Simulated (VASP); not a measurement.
# GaN (F-43m) in VASP: a series of runs, part 2 of 2

VASP 6.6.1. Earlier steps stand in the parts before.

**3. Relaxation of cell and atoms, LDA**

This run uses another cell than the first one, of 11.39 Å³/atom.

The input, INCAR:

```
  ALGO = Normal
  EDIFF = 1E-7
  EDIFFG = -0.002
  ENCUT = 600
  GGA = CA
  GGA_COMPAT = F
  IBRION = 2
  ISIF = 3
  ISMEAR = 0
  LASPH = T
  LCHARG = F
  LREAL = F
  LWAVE = F
  NELM = 120
  NELMIN = 4
  NSW = 100
  PREC = Accurate
  SIGMA = 0.02
```

The input, KPOINTS:

```
k-points
0
Gamma
  10 10 10
```

The input, POSCAR:

```
GaN
1.0
    0.0000000000      2.2500000000      2.2500000000
    2.2500000000      0.0000000000      2.2500000000
    2.2500000000      2.2500000000      0.0000000000
Ga N
1 1
Direct
    0.0000000000      0.0000000000      0.0000000000
    0.2500000000      0.2500000000      0.2500000000
```

Potentials or basis: VASP PAW LDA potentials, release 64 (Ga_d, N).

Started as:

```
> cat potpaw_LDA.64/Ga_d/POTCAR potpaw_LDA.64/N/POTCAR > POTCAR
> mpirun -np 1 vasp_std > vasp.out
```

OUTCAR:

```text
EDIFF = 1E-7
   EDIFFG = -0.002
   ENCUT = 600
   GGA = CA
   IBRION = 2
   ISIF = 3
   ISMEAR = 0
   LASPH = T
   LREAL = F
   NELM = 120
   NELMIN = 4
   NSW = 100
   PREC = Accurate

 ion  position               nearest neighbor table
   1  0.000  0.000  0.000-   2 1.95   2 1.95   2 1.95   2 1.95
   2  0.250  0.250  0.250-   1 1.95   1 1.95   1 1.95   1 1.95

  LATTYP: Found a face centered cubic cell.
 ALAT       =     4.5000000000

  Lattice vectors:

 A1 = (   0.0000000000,   2.2500000000,   2.2500000000)
 A2 = (   2.2500000000,   0.0000000000,   2.2500000000)
 A3 = (   2.2500000000,   2.2500000000,   0.0000000000)

Analysis of symmetry for initial positions (statically):
=====================================================================
 Subroutine PRICEL returns:
 Original cell was already a primitive cell.

 Routine SETGRP: Setting up the symmetry group for a
 face centered cubic supercell.

 Subroutine GETGRP returns: Found 24 space group operations
 (whereof 24 operations were pure point group operations)
 out of a pool of 48 trial point group operations.

The static configuration has the point symmetry T_d .

Analysis of symmetry for dynamics (positions and initial velocities):
=====================================================================
 Subroutine PRICEL returns:
 Original cell was already a primitive cell.

 Routine SETGRP: Setting up the symmetry group for a
 face centered cubic supercell.

 Subroutine GETGRP returns: Found 24 space group operations
 (whereof 24 operations were pure point group operations)
 out of a pool of 48 trial point group operations.

The dynamic configuration has the point symmetry T_d .

 Subroutine INISYM returns: Found 24 space group operations
 (whereof 24 operations are pure point group operations),
 and found     1 'primitive' translations

----------------------------------------------------------------------------------------

                                     Primitive cell

  volume of cell :      22.7812

  direct lattice vectors                    reciprocal lattice vectors
     0.000000000  2.250000000  2.250000000    -0.222222222  0.222222222  0.222222222
     2.250000000  0.000000000  2.250000000     0.222222222 -0.222222222  0.222222222
     2.250000000  2.250000000  0.000000000     0.222222222  0.222222222 -0.222222222

  length of vectors
     3.181980515  3.181980515  3.181980515     0.384900179  0.384900179  0.384900179

  position of ions in fractional coordinates (direct lattice)
     0.000000000  0.000000000  0.000000000
     0.250000000  0.250000000  0.250000000

  ion indices of the primitive-cell ions
   primitive index   ion index
                 1           1
                 2           2

----------------------------------------------------------------------------------------

 KPOINTS: k-points

Automatic generation of k-mesh.
 Grid dimensions read from file:
 generate k-points for:   10   10   10

 Generating k-lattice:

  Cartesian coordinates                     Fractional coordinates (reciprocal lattice)
[... 50 lines left out ...]
 SYSTEM =  unknown system
   PREC   = accura    normal or accurate (medium, high low for compatibility)
   ISTART =      0    job   : 0-new  1-cont  2-samecut
   ICHARG =      2    charge: 1-file 2-atom 10-const
   ISPIN  =      1    spin polarized calculation?
   LNONCOLLINEAR =      F non collinear calculations
   LSORBIT =      F    spin-orbit coupling
   LASPH  =      T    aspherical Exc in radial PAW
   ENCUT  =  600.0 eV  44.10 Ry    6.64 a.u.   6.36  6.36  6.36*2*pi/ulx,y,z
   NELM   =    120;   NELMIN=  4; NELMDL= -5     # of ELM steps
   EDIFF  = 0.1E-06   stopping-criterion for ELM
   LREAL  =      F    real-space projection
   EDIFFG = -.2E-02   stopping-criterion for IOM
   NSW    =    100    number of steps for IOM
   IBRION =      2    ionic relax: 0-MD 1-quasi-New 2-CG
   NFREE  =      1    steps in history (QN), initial steepest desc. (CG)
   ISIF   =      3    stress and relaxation
   ISYM   =      2    0-nonsym 1-usesym 2-fastsym
   POTIM  = 0.5000    time-step for ionic-motion
   TEBEG  =    0.0;   TEEND  =   0.0 temperature during run
   PSTRESS=    0.0 pullay stress
   NELECT =      18.0000    total number of electrons
   NUPDOWN=      -1.0000    fix difference up-down
   EMIN   =  10.00;   EMAX   =-10.00  energy-range for DOS
   EFERMI =   0.00;   METHOD = LEGACY
   ISMEAR =     0;   SIGMA  =   0.02  broadening in eV -4-tet -1-fermi 0-gaus
   EFERMI_NEDOS =   21; number of points for ismear=-14 and -15
   IALGO  =     38    algorithm
   IMIX   =      4    mixing-type and parameters
     AMIX     =   0.40;   BMIX     =  1.00
     AMIX_MAG =   1.60;   BMIX_MAG =  1.00
  volume/ion in A,a.u.               =      11.39        76.87
  Fermi-wavevector in a.u.,A,eV,Ry     =   1.513468  2.860039 31.165293  2.290584
  Thomas-Fermi vector in A             =   2.623255
   LORBIT       =      0    0 simple, 1 ext, 2 COOP (PROOUT), +10 PAW based schemes
   GGA     = CA    functional components
   LHFCALC =     F    Hartree Fock is set to
   AEXX    =    0.0000 exact exchange contribution
   IVDW    =     0    specifies the selected vdW correction
   LEPSILON=     F    determine dielectric tensor
   LRPA    =     F    only Hartree local field effects (RPA)
 conjugate gradient relaxation of ions
 non-spin polarized calculation
 Gauss-broadening in eV      SIGMA  =   0.02
  energy-cutoff  :      600.00
  volume of cell :       22.78
 maximum number of plane-waves:       778
 NGX is ok and might be reduce to    28

--------------------------------------- Ionic step        1  -------------------------------------------

 number of electron      18.0000005 magnetization

 Free energy of the ion-electron system (eV)
  ---------------------------------------------------
  ext. energy  EPLUGINS =         0.00000000
  ---------------------------------------------------
  free energy    TOTEN  =       -13.93666783 eV

  energy without entropy =      -13.93666783  energy(sigma->0) =      -13.93666783

------------------------ aborting loop because EDIFF is reached ----------------------------------------

  FORCE on cell =-STRESS in cart. coord.  units (eV):
  Direction    XX          YY          ZZ          XY          YZ          ZX
  --------------------------------------------------------------------------------------
  -------------------------------------------------------------------------------------
  Total       -0.6784666     -0.6784666     -0.6784666      0.0000000      0.0000000     -0.0000000
  in kB      -47.7157207    -47.7157207    -47.7157207      0.0000000      0.0000000     -0.0000000
  external PRESSURE =     -47.7157207 kB  Pullay stress =       0.0000000 kB
[... 167 lines left out ...]
--------------------------------------- Ionic step        6  -------------------------------------------

 number of electron      18.0000001 magnetization

 Free energy of the ion-electron system (eV)
  ---------------------------------------------------
  ext. energy  EPLUGINS =         0.00000000
  ---------------------------------------------------
  free energy    TOTEN  =       -13.94524307 eV

  energy without entropy =      -13.94524307  energy(sigma->0) =      -13.94524307

 E-fermi :   5.4848     XC(G=0): -12.2775

 val. band max:        5.3634038237   @ k =   0.0000   0.0000   0.0000
 cond. band min:       7.3039571221   @ k =   0.0000   0.0000   0.0000
 fundamental gap:      1.9405532984
 Fermi energy:         5.4847621971

 k-point     1 :       0.0000    0.0000    0.0000
  band No.  band energies     occupation
      1     -10.7009      2.00000
      2      -8.2215      2.00000
      3      -8.2215      2.00000
      4      -8.2215      2.00000
      5      -7.8726      2.00000
      6      -7.8726      2.00000
      7       5.3634      2.00000
      8       5.3634      2.00000
      9       5.3634      2.00000
     10       7.3040      0.00000
     11      15.6590      0.00000
     12      15.6590      0.00000
     13      15.6590      0.00000
[... 354 lines left out ...]
  band No.  band energies     occupation
      1      -9.6711      2.00000
      2      -8.0880      2.00000
      3      -7.9779      2.00000
      4      -7.9766      2.00000
      5      -7.8066      2.00000
      6      -6.8739      2.00000
      7       0.2487      2.00000
      8       2.7654      2.00000
      9       3.1039      2.00000
     10       9.7709      0.00000
     11      12.5651      0.00000
     12      16.1591      0.00000
     13      18.2979      0.00000

 [... further k-points ...]

------------------------ aborting loop because EDIFF is reached ----------------------------------------

  FORCE on cell =-STRESS in cart. coord.  units (eV):
  Direction    XX          YY          ZZ          XY          YZ          ZX
  --------------------------------------------------------------------------------------
  -------------------------------------------------------------------------------------
  Total        0.0007918      0.0007918      0.0007918     -0.0000000      0.0000000     -0.0000000
  in kB        0.0570984      0.0570984      0.0570984     -0.0000000      0.0000000     -0.0000000
  external PRESSURE =       0.0570984 kB  Pullay stress =       0.0000000 kB
[... 17 lines left out ...]
  FREE ENERGIE OF THE ION-ELECTRON SYSTEM (eV)
  ---------------------------------------------------
  free  energy   TOTEN  =       -13.9452430741 eV

  energy  without entropy=      -13.9452430741  energy(sigma->0) =      -13.94524307

 reached required accuracy - stopping structural energy minimisation
```

Run time: 60 s. Hardware: 1 thread of Intel Xeon (Emerald Rapids), shared host; peak memory 0.16 GiB.

What came out:

```yaml
Free_energy: -13.9452 eV
Relaxed_volume: 11.11 Å³/atom
Relaxed_cell: a = 3.156 Å, b = 3.156 Å, c = 3.156 Å, α = 60.00°, β = 60.00°, γ = 60.00°
Space_group_after_relaxing_to_0.1_Å: F-43m (No. 216)
Energy_gained_by_relaxing: 4.3 meV/atom
Ionic_steps: 6
Pressure_after_relaxing: 0.0 GPa
Band_gap_on_the_k_mesh: 1.94 eV
```

The path:
```csv
step,energy change (eV),largest force (eV/Å),pressure (GPa),volume (Å³)
1,0.0000,0.0000,-4.77,22.78
2,-0.0001,0.0000,5.16,21.68
3,-0.0086,0.0000,-0.06,22.22
4,-0.0086,0.0000,0.08,22.21
5,-0.0086,0.0000,-0.11,22.23
6,-0.0086,0.0000,0.01,22.22
```

Final structure:
```
CELL_PARAMETERS angstrom
0.00000 2.23131 2.23131
2.23131 0.00000 2.23131
2.23131 2.23131 0.00000
ATOMIC_POSITIONS crystal
Ga 0.00000 0.00000 0.00000
N 0.25000 0.25000 0.25000
```

Levels at points of the mesh, in eV from the valence-band top:
```tsv
k point	band 7	band 8	band 9	band 10	band 11	band 12
(0.00, 0.00, 0.00)	0.00	0.00	0.00	1.94	10.30	10.30
(0.50, 0.00, 0.00)	-7.32	-1.02	-1.02	4.75	8.74	10.36
(0.50, 0.50, 0.00)	-6.33	-2.84	-2.84	3.26	6.66	11.72
```

**4. Single point, LDA**

This run uses another cell than the first one, of 11.39 Å³/atom.

The input, INCAR:

```
SYSTEM = GaN
PREC = Accurate
ENCUT = 600
EDIFF = 1E-6
ISMEAR = 0
SIGMA = 0.1
LREAL = .FALSE.
LASPH = .TRUE.
NELM = 120
ALGO = Normal
ISIF = 2
LWAVE = .FALSE.
LCHARG = .FALSE.
GGA = CA
NBANDS = 16
GGA_COMPAT = .FALSE.
```

The input, KPOINTS:

```
regular mesh
0
G
  8 8 8
  0 0 0
```

POSCAR is that of step 3.

Potentials or basis: VASP PAW LDA potentials, release 64 (Ga_d, N).

Started as:

```
> cat potpaw_LDA.64/Ga_d/POTCAR potpaw_LDA.64/N/POTCAR > POTCAR
> mpirun -np 1 vasp_std > vasp.out
```

OUTCAR:

```text
SYSTEM = GaN
   PREC = Accurate
   ENCUT = 600
   EDIFF = 1E-6
   ISMEAR = 0
   LREAL = .FALSE.
   LASPH = .TRUE.
   NELM = 120
   ISIF = 2
   GGA = CA

 ion  position               nearest neighbor table
   1  0.000  0.000  0.000-   2 1.95   2 1.95   2 1.95   2 1.95
   2  0.250  0.250  0.250-   1 1.95   1 1.95   1 1.95   1 1.95

  LATTYP: Found a face centered cubic cell.
 ALAT       =     4.5000000000

  Lattice vectors:

 A1 = (   0.0000000000,   2.2500000000,   2.2500000000)
[... 642 lines left out ...]

------------------------ aborting loop because EDIFF is reached ----------------------------------------

  FORCE on cell =-STRESS in cart. coord.  units (eV):
  Direction    XX          YY          ZZ          XY          YZ          ZX
  --------------------------------------------------------------------------------------
  -------------------------------------------------------------------------------------
  Total       -0.6770415     -0.6770415     -0.6770415     -0.0000000     -0.0000000      0.0000000
  in kB      -47.6154958    -47.6154958    -47.6154958     -0.0000000     -0.0000000      0.0000000
  external PRESSURE =     -47.6154958 kB  Pullay stress =       0.0000000 kB

 VOLUME and BASIS-vectors are now :
 -----------------------------------------------------------------------------
  energy-cutoff  :      600.00
  volume of cell :       22.78
      direct lattice vectors                 reciprocal lattice vectors
     0.000000000  2.250000000  2.250000000    -0.222222222  0.222222222  0.222222222
     2.250000000  0.000000000  2.250000000     0.222222222 -0.222222222  0.222222222
     2.250000000  2.250000000  0.000000000     0.222222222  0.222222222 -0.222222222

 POSITION                                       TOTAL-FORCE (eV/Angst)
 -----------------------------------------------------------------------------------
      0.00000      0.00000      0.00000        -0.000000     -0.000000      0.000000
      1.12500      1.12500      1.12500         0.000000      0.000000     -0.000000
 -----------------------------------------------------------------------------------
    total drift:                                0.000000      0.000000      0.000000

  FREE ENERGIE OF THE ION-ELECTRON SYSTEM (eV)
  ---------------------------------------------------
  free  energy   TOTEN  =       -13.9362094662 eV

  energy  without entropy=      -13.9362094662  energy(sigma->0) =      -13.93620947
```

stdout:

```text
POSCAR found type information on POSCAR GaN
 POSCAR found :  2 types and       2 ions
 scaLAPACK will be used
 LDA part: xc-table for (Slater(with rela. corr.)+CA(PZ))
 , standard interpolation
 POSCAR, INCAR and KPOINTS ok, starting setup
 FFT: planning ... GRIDC
 FFT: planning ... GRID_SOFT
 FFT: planning ... GRID
 WAVECAR not read
 entering main loop
```

It took 13 s on 1 thread of Intel Xeon 8481C, shared host; peak memory 0.15 GiB.

What came out:

- Free energy: -13.9362 eV
- Pressure: -4.8 GPa
- Band gap on the k mesh: 1.78 eV

Levels at points of the mesh, in eV from the valence-band top:
| k point | band 6 | band 7 | band 8 | band 9 | band 10 | band 11 | band 12 | band 13 |
| --- | --- | --- | --- | --- | --- | --- | --- | --- |
| (0.00, 0.00, 0.00) | -13.24 | 0.00 | 0.00 | 0.00 | 1.78 | 10.14 | 10.14 | 10.14 |
| (0.50, 0.00, 0.00) | -11.85 | -7.15 | -0.99 | -0.99 | 4.57 | 8.62 | 10.23 | 10.23 |
| (0.50, 0.50, 0.00) | -11.37 | -6.22 | -2.75 | -2.75 | 3.25 | 6.51 | 11.54 | 13.80 |

Caveat: the cell stands under tension.

**5. Overview**

```tsv
task	cell	k mesh	smearing	gap on the mesh (eV)	pressure (GPa)
single point	a = 3.150 Å, angles 60.0°, 2 atoms	10 × 10 × 10	gaussian 0.02 eV	1.97	1.0
relaxation of cell and atoms	relaxed from a = 3.182 Å, angles 60.0°, 2 atoms	10 × 10 × 10	gaussian 0.02 eV	1.94	0.0
single point	a = 3.182 Å, angles 60.0°, 2 atoms	8 × 8 × 8	gaussian 0.1 eV	1.78	-4.8
```

Alike in all rows: level LDA; potentials or basis VASP PAW LDA potentials, release 64 (Ga_d, N); no spin polarisation; cutoff (eV) 600.

Caveats: the cell stands under tension (at least some runs).

Absolute energies hang on the potentials; compare differences alone.
